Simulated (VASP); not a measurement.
# Zn in VASP: single point with PBE

Aim: the single point of Zn with PBE.

Program: VASP 6.6.1. These are calculated values, not measurements. Logs are shortened: lines on timing, memory, paths and dates and some standing lists are left out, and cuts for length are marked.

## 1. The cell of the first run

The cell holds a sublattice, 1 atom: a = 5.916 Å, b = 5.916 Å, c = 7.537 Å, α = 113.11°, β = 113.11°, γ = 90.00°.

## 2. Single point, PBE

Contents of INCAR:

```
PREC     = Accurate       # precision mode
ENCUT    = 400            # plane-wave cutoff, eV
EDIFF    = 1E-6           # SCF threshold, eV
ISMEAR   = 0              # smearing method
SIGMA    = 0.1            # smearing width, eV
LREAL    = False          # projectors in reciprocal space
LASPH    = True           # aspherical terms in the spheres
NELM     = 120            # most SCF steps
ALGO     = Normal         # electronic algorithm
ISIF     = 2              # what is computed and relaxed
LWAVE    = False          # write WAVECAR
LCHARG   = False          # write CHGCAR
GGA      = PE             # functional
NBANDS   = 12             # bands
GGA_COMPAT= False
```

Contents of KPOINTS:

```
regular mesh
0
Gamma
  6 6 6
```

Contents of POSCAR:

```
Zn
1.0
    5.9164900000      0.0000000000      0.0000000000
    0.0000000000      5.9164900000      0.0000000000
   -2.9582450000     -2.9582450000      6.2697550000
Zn
1
Direct
    0.0000000000      0.0000000000      0.0000000000
```

Potentials or basis: VASP PAW PBE potentials, release 64 (Zn).

Started as:

```sh
cat potpaw_PBE.64/Zn/POTCAR > POTCAR
mpirun -np 1 vasp_std > vasp.out
```

OUTCAR:

```text
PREC = Accurate
   ENCUT = 400
   EDIFF = 1E-6
   ISMEAR = 0
   LREAL = False
   LASPH = True
   NELM = 120
   ISIF = 2
   GGA = PE

 ion  position               nearest neighbor table
   1  0.000  0.000  0.000-

  LATTYP: Found a body centered tetragonal cell.
 ALAT       =     5.9164900000
 C/A-ratio  =     2.1194170868

  Lattice vectors:

 A1 = (   2.9582450000,  -2.9582450000,  -6.2697550000)
 A2 = (  -2.9582450000,   2.9582450000,  -6.2697550000)
 A3 = (   2.9582450000,   2.9582450000,   6.2697550000)

Analysis of symmetry for initial positions (statically):
=====================================================================
 Subroutine PRICEL returns:
 Original cell was already a primitive cell.

 Routine SETGRP: Setting up the symmetry group for a
 body centered tetragonal supercell.

 Subroutine GETGRP returns: Found 16 space group operations
 (whereof 16 operations were pure point group operations)
 out of a pool of 16 trial point group operations.

The static configuration has the point symmetry D_4h.

Analysis of symmetry for dynamics (positions and initial velocities):
=====================================================================
 Subroutine PRICEL returns:
 Original cell was already a primitive cell.

 Routine SETGRP: Setting up the symmetry group for a
 body centered tetragonal supercell.

 Subroutine GETGRP returns: Found 16 space group operations
 (whereof 16 operations were pure point group operations)
 out of a pool of 16 trial point group operations.

The dynamic configuration has the point symmetry D_4h.

 Subroutine INISYM returns: Found 16 space group operations
 (whereof 16 operations are pure point group operations),
 and found     1 'primitive' translations

----------------------------------------------------------------------------------------

                                     Primitive cell

  volume of cell :     219.4719

  direct lattice vectors                    reciprocal lattice vectors
     5.916490000  0.000000000  0.000000000     0.169019131  0.000000000  0.079747933
     0.000000000  5.916490000  0.000000000     0.000000000  0.169019131  0.079747933
    -2.958245000 -2.958245000  6.269755000     0.000000000  0.000000000  0.159495865

  length of vectors
     5.916490000  5.916490000  7.537390445     0.186888201  0.186888201  0.159495865

  position of ions in fractional coordinates (direct lattice)
     0.000000000  0.000000000  0.000000000

  ion indices of the primitive-cell ions
   primitive index   ion index
                 1           1

----------------------------------------------------------------------------------------

 KPOINTS: regular mesh

Automatic generation of k-mesh.
 Grid dimensions read from file:
 generate k-points for:    6    6    6

 Generating k-lattice:

  Cartesian coordinates                     Fractional coordinates (reciprocal lattice)
     0.028169855  0.000000000  0.013291322     0.166666667  0.000000000  0.000000000
     0.000000000  0.028169855  0.013291322     0.000000000  0.166666667  0.000000000
     0.000000000  0.000000000  0.026582644     0.000000000  0.000000000  0.166666667

  Length of vectors
     0.031148033  0.031148033  0.026582644

  Shift w.r.t. Gamma in fractional coordinates (k-lattice)
     0.000000000  0.000000000  0.000000000

 Subroutine IBZKPT returns following result:
 ===========================================

 Found     30 irreducible k-points:

 Following reciprocal coordinates:
            Coordinates               Weight
  0.000000  0.000000  0.000000      1.000000
  0.166667  0.000000  0.000000      8.000000
  0.333333  0.000000  0.000000      8.000000
  0.500000  0.000000  0.000000      4.000000
  0.166667  0.166667  0.000000      8.000000
  0.333333  0.166667  0.000000     16.000000
[... 16 lines left out ...]
 -0.333333  0.333333  0.166667      8.000000
  0.500000  0.500000  0.166667      4.000000
 [... further k-points ...]
   k-points           NKPTS =     30   k-points in BZ     NKDIM =     30   number of bands    NBANDS=     12
   number of dos      NEDOS =    301   number of ions     NIONS =      1
   total plane-waves  NPLWV =  80000
   dimension x,y,z NGX =    40 NGY =   40 NGZ =   50
   dimension x,y,z NGXF=    80 NGYF=   80 NGZF=  100
   ions per type =               1
   NGX,Y,Z   is equivalent  to a cutoff of  11.24, 11.24, 11.03 a.u.
   NGXF,Y,Z  is equivalent  to a cutoff of  22.48, 22.48, 22.06 a.u.
 SYSTEM =  unknown system
   PREC   = accura    normal or accurate (medium, high low for compatibility)
   ISTART =      0    job   : 0-new  1-cont  2-samecut
   ICHARG =      2    charge: 1-file 2-atom 10-const
   ISPIN  =      1    spin polarized calculation?
   LNONCOLLINEAR =      F non collinear calculations
   LSORBIT =      F    spin-orbit coupling
   LASPH  =      T    aspherical Exc in radial PAW
   ENCUT  =  400.0 eV  29.40 Ry    5.42 a.u.   9.65  9.65 12.29*2*pi/ulx,y,z
   NELM   =    120;   NELMIN=  2; NELMDL= -5     # of ELM steps
   EDIFF  = 0.1E-05   stopping-criterion for ELM
   LREAL  =      F    real-space projection
   EDIFFG = 0.1E-04   stopping-criterion for IOM
   NSW    =      0    number of steps for IOM
   IBRION =     -1    ionic relax: 0-MD 1-quasi-New 2-CG
   NFREE  =      0    steps in history (QN), initial steepest desc. (CG)
   ISIF   =      2    stress and relaxation
   ISYM   =      2    0-nonsym 1-usesym 2-fastsym
   POTIM  = 0.5000    time-step for ionic-motion
   TEBEG  =    0.0;   TEEND  =   0.0 temperature during run
   PSTRESS=    0.0 pullay stress
   NELECT =      12.0000    total number of electrons
   NUPDOWN=      -1.0000    fix difference up-down
   EMIN   =  10.00;   EMAX   =-10.00  energy-range for DOS
   EFERMI =   0.00;   METHOD = LEGACY
   ISMEAR =     0;   SIGMA  =   0.10  broadening in eV -4-tet -1-fermi 0-gaus
   EFERMI_NEDOS =   21; number of points for ismear=-14 and -15
   IALGO  =     38    algorithm
   IMIX   =      4    mixing-type and parameters
     AMIX     =   0.40;   BMIX     =  1.00
     AMIX_MAG =   1.60;   BMIX_MAG =  1.00
  volume/ion in A,a.u.               =     219.47      1481.07
  Fermi-wavevector in a.u.,A,eV,Ry     =   0.621359  1.174197  5.253026  0.386086
  Thomas-Fermi vector in A             =   1.680835
   LORBIT       =      0    0 simple, 1 ext, 2 COOP (PROOUT), +10 PAW based schemes
   GGA     = PE    functional components
   LHFCALC =     F    Hartree Fock is set to
   AEXX    =    0.0000 exact exchange contribution
   IVDW    =     0    specifies the selected vdW correction
   LEPSILON=     F    determine dielectric tensor
   LRPA    =     F    only Hartree local field effects (RPA)
 non-spin polarized calculation
 Gauss-broadening in eV      SIGMA  =   0.10
  energy-cutoff  :      400.00
  volume of cell :      219.47
 maximum number of plane-waves:      4032
 NGX is ok and might be reduce to    40
   NGX = 19   NGY = 19   NGZ = 25

 number of electron      12.0000016 magnetization

 Free energy of the ion-electron system (eV)
  ---------------------------------------------------
  ext. energy  EPLUGINS =         0.00000000
  ---------------------------------------------------
  free energy    TOTEN  =        -0.01814260 eV

  energy without entropy =       -0.01814260  energy(sigma->0) =       -0.01814260

 E-fermi :  -4.8939     XC(G=0):  -2.7166

 val. band max:       -5.3626759181   @ k =   0.5000   0.5000   0.1667
 cond. band min:      -1.2878508043   @ k =   0.0000   0.0000   0.5000
 fundamental gap:      4.0748251138
 Fermi energy:        -4.8939274587

 k-point     1 :       0.0000    0.0000    0.0000
  band No.  band energies     occupation
      1      -9.6240      2.00000
      2      -9.6232      2.00000
      3      -9.6223      2.00000
      4      -9.6223      2.00000
      5      -9.6219      2.00000
      6      -5.6021      2.00000
      7      -0.3183      0.00000
      8       0.1606      0.00000
      9       0.1606      0.00000
     10       0.1724      0.00000
     11       2.5838      0.00000
     12       3.0252      0.00000

 k-point     2 :       0.1667    0.0000    0.0000
  band No.  band energies     occupation
      1      -9.6237      2.00000
      2      -9.6230      2.00000
      3      -9.6224      2.00000
      4      -9.6223      2.00000
      5      -9.6220      2.00000
      6      -5.5694      2.00000
      7      -0.5875      0.00000
      8      -0.2825      0.00000
      9       0.1868      0.00000
     10       0.7755      0.00000
     11       2.5314      0.00000
     12       2.8589      0.00000

 k-point     3 :       0.3333    0.0000    0.0000
  band No.  band energies     occupation
      1      -9.6234      2.00000
      2      -9.6227      2.00000
      3      -9.6223      2.00000
      4      -9.6222      2.00000
      5      -9.6222      2.00000
      6      -5.5003      2.00000
      7      -1.0811      0.00000
      8      -0.4182      0.00000
      9       0.2436      0.00000
     10       1.1344      0.00000
     11       2.2814      0.00000
     12       2.9628      0.00000
[... 286 lines left out ...]
 k-point    23 :      -0.3333    0.3333    0.1667
  band No.  band energies     occupation
      1      -9.6227      2.00000
      2      -9.6227      2.00000
      3      -9.6226      2.00000
      4      -9.6223      2.00000
      5      -9.6217      2.00000
      6      -5.4201      2.00000
      7      -0.9321      0.00000
      8      -0.6513      0.00000
      9      -0.3088      0.00000
     10       1.6725      0.00000
     11       2.0245      0.00000
     12       2.2282      0.00000

 k-point    24 :       0.5000    0.5000    0.1667
  band No.  band energies     occupation
      1      -9.6229      2.00000
      2      -9.6228      2.00000
      3      -9.6227      2.00000
      4      -9.6221      2.00000
      5      -9.6210      2.00000
      6      -5.3627      2.00000
      7      -0.9376      0.00000
      8      -0.8287      0.00000
      9      -0.3118      0.00000
     10       1.3711      0.00000
     11       2.0042      0.00000
     12       2.5106      0.00000

 [... further k-points ...]

------------------------ aborting loop because EDIFF is reached ----------------------------------------

  FORCE on cell =-STRESS in cart. coord.  units (eV):
  Direction    XX          YY          ZZ          XY          YZ          ZX
  --------------------------------------------------------------------------------------
  -------------------------------------------------------------------------------------
  Total       -0.0901053     -0.0901053     -0.0739565      0.0000000     -0.0000000      0.0000000
  in kB       -0.6577823     -0.6577823     -0.5398932      0.0000000     -0.0000000      0.0000000
  external PRESSURE =      -0.6184859 kB  Pullay stress =       0.0000000 kB

 VOLUME and BASIS-vectors are now :
 -----------------------------------------------------------------------------
  energy-cutoff  :      400.00
  volume of cell :      219.47
      direct lattice vectors                 reciprocal lattice vectors
     5.916490000  0.000000000  0.000000000     0.169019131  0.000000000  0.079747933
     0.000000000  5.916490000  0.000000000     0.000000000  0.169019131  0.079747933
    -2.958245000 -2.958245000  6.269755000     0.000000000  0.000000000  0.159495865

 POSITION                                       TOTAL-FORCE (eV/Angst)
 -----------------------------------------------------------------------------------
      0.00000      0.00000      0.00000         0.000000      0.000000      0.000000
 -----------------------------------------------------------------------------------
    total drift:                               -0.000000     -0.000000      0.000000

  FREE ENERGIE OF THE ION-ELECTRON SYSTEM (eV)
  ---------------------------------------------------
  free  energy   TOTEN  =        -0.0181425998 eV

  energy  without entropy=       -0.0181425998  energy(sigma->0) =       -0.01814260
```

It took 20 s on 1 thread of Intel Xeon Platinum 8375C at 2.90GHz (Ice Lake), shared host; peak memory 0.27 GiB.

Results:

| Property | Result |
| --- | --- |
| Free energy | -0.0181 eV |
| Pressure | -0.1 GPa |
| Band gap on the k mesh | 4.07 eV (least direct gap 4.18 eV) |
